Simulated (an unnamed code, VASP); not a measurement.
# AlN in VASP and in the unnamed code

```
Al N
1.0
     3.08200    0.00000    0.00000
    -1.54100    2.66909    0.00000
     0.00000    0.00000   28.00000
Al N
1 1
Direct
  0.33333 0.66667 0.50511
  0.66667 0.33333 0.49489
```

Alike in both runs: task single point; functional PBE; k mesh 9 × 9 × 1; occupations gaussian, width 0.02 eV; no spin polarisation.

|  | VASP | unnamed code |
| --- | --- | --- |
| version | VASP 6.6.1 | unnamed code |
| potentials or method | VASP PAW PBE potentials, release 64 (Al, N), cutoff 520 eV | scalar-relativistic, plane waves, PAW |
| valence electrons in the cell | 8 | 8 |

VASP gave:

| Item | Value |
| --- | --- |
| gap on the k mesh at the Fermi level (eV) | 2.40 |
| least direct gap on the mesh (eV) | 2.86 |
| rms of the force components (eV/Å) | 0.913 |

Q: Estimate the unnamed code's values.

A: gap on the k mesh at the Fermi level (eV): 2.40; least direct gap on the mesh (eV): 2.86; rms of the force components (eV/Å): 0.906.

Atom by atom the forces differ by 0.007 eV/Å (rms over components).

Run times:

- unnamed code: 3.7 s of wall time on 1 thread of an Arm Neoverse V2, started by `dft run input.yaml --threads 1 --pin off --max-ram 3072MiB --backend cpu --events-out ev --progress --plain --runs-dir out`.

Each run was timed once on a shared host, so it is rough. A run may also have computed things that aren't shown. The unnamed code was a development build. These times show the scale of the cost.
